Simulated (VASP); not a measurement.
## RaSe: single point with PBEsol

Crystal: RaSe.

```
Ra Se
1.0
     0.00000    3.68213    3.68213
     3.68213    0.00000    3.68213
     3.68213    3.68213    0.00000
Ra Se
1 1
Direct
  0.00000 0.00000 0.00000
  0.25000 0.25000 0.25000
```

| Item | Value |
| --- | --- |
| Program | VASP 6.6.1 |
| Task | single point |
| Functional | PBEsol |
| Potentials or basis | VASP PAW PBE potentials, release 64 (Ra_sv, Se) |
| Cutoff | 500 eV |
| k mesh | 6 × 6 × 6 |
| Occupations | gaussian, width 0.05 eV |
| Spin | no spin polarisation |
| Dipole correction | no |
| Further INCAR settings | ALGO = Normal; EDIFF = 1e-06; NBANDS = 15 |

```yaml
Pressure: 0.5 GPa
Band_gap_on_the_k_mesh: 1.92 eV (least direct gap 2.66 eV)
```

Levels at points of the mesh, in eV from the valence-band top:
```tsv
k point	band 6	band 7	band 8	band 9	band 10	band 11
(0.00, 0.00, 0.00)	-0.74	-0.74	-0.74	1.92	5.01	5.01
(0.50, 0.00, 0.00)	-0.77	-0.47	-0.47	4.11	4.51	5.08
(0.50, 0.50, 0.00)	-1.33	0.00	0.00	3.23	4.21	6.23
```

It took 42 s on 1 thread of AMD EPYC 7R43 64-Core Processor (Zen 3) (shared host), peak memory 0.22 GiB.

Caveat: the PAW data sets were made with another functional, which shifts forces and pressure a little; spin-orbit coupling is left out, which moves the levels of the heavy elements. A k mesh can miss the band edges.
